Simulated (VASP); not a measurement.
Wanted: the native input for a VASP 6.6.1 run.

```
Task                   : single point
Functional             : PBEsol
Potentials or basis    : VASP PAW PBE potentials, release 64 (Sn_d, O)
Cutoff                 : 600 eV
k mesh                 : 6 × 6 × 6
Occupations            : gaussian, width 0.02 eV
Spin                   : no spin polarisation
Dipole correction      : no
Further INCAR settings : ALGO = Normal; EDIFF = 1e-06; NBANDS = 64
```

The structure of SnO2 lies in POSCAR:

```
SnO2
1.0
    4.8652597573      0.0000000000      0.0000000000
    0.0000000000      4.8652597573      0.0000000000
    0.0000000000      0.0000000000      4.8652597573
Sn O
4 8
Direct
    0.0000000000      0.5000000000      0.5000000000
    0.5000000000      0.5000000000      0.0000000000
    0.5000000000      0.0000000000      0.5000000000
    0.0000000000      0.0000000000      0.0000000000
    0.3458388085      0.1541611915      0.8458388085
    0.1541611915      0.8458388085      0.3458388085
    0.8458388085      0.3458388085      0.1541611915
    0.6541611915      0.6541611915      0.6541611915
    0.3458388085      0.3458388085      0.3458388085
    0.1541611915      0.6541611915      0.8458388085
    0.8458388085      0.1541611915      0.6541611915
    0.6541611915      0.8458388085      0.1541611915
```

One way to write it, as run:

INCAR

```
PREC = Accurate
ENCUT = 600
EDIFF = 1E-6
ISMEAR = 0
SIGMA = 0.02
LREAL = False
LASPH = True
NELM = 120
ALGO = Normal
ISIF = 2
LWAVE = False
LCHARG = False
GGA = PS
NBANDS = 64
GGA_COMPAT = False
```

KPOINTS

```
regular mesh
0
Gamma
  6 6 6
```

Potentials or basis: VASP PAW PBE potentials, release 64 (Sn_d, O).

Run with:

```console
$ cat potpaw_PBE.64/Sn_d/POTCAR potpaw_PBE.64/O/POTCAR > POTCAR
$ mpirun -np 1 vasp_std > vasp.out
```

It gave:

```json
{
 "Pressure": "45.4 GPa",
 "Largest force": "0.006 eV/Å",
 "Band gap on the k mesh": "2.50 eV (least direct gap 2.65 eV)"
}
```

Caveat: the cell stands under pressure; the PAW data sets were made with another functional, which shifts forces and pressure a little; spin-orbit coupling is left out, which moves the levels of the heavy elements.

It took 3.7 min on 1 thread of Oxide Virtual Turin-like Processor, on a shared host, peak memory 0.29 GiB.
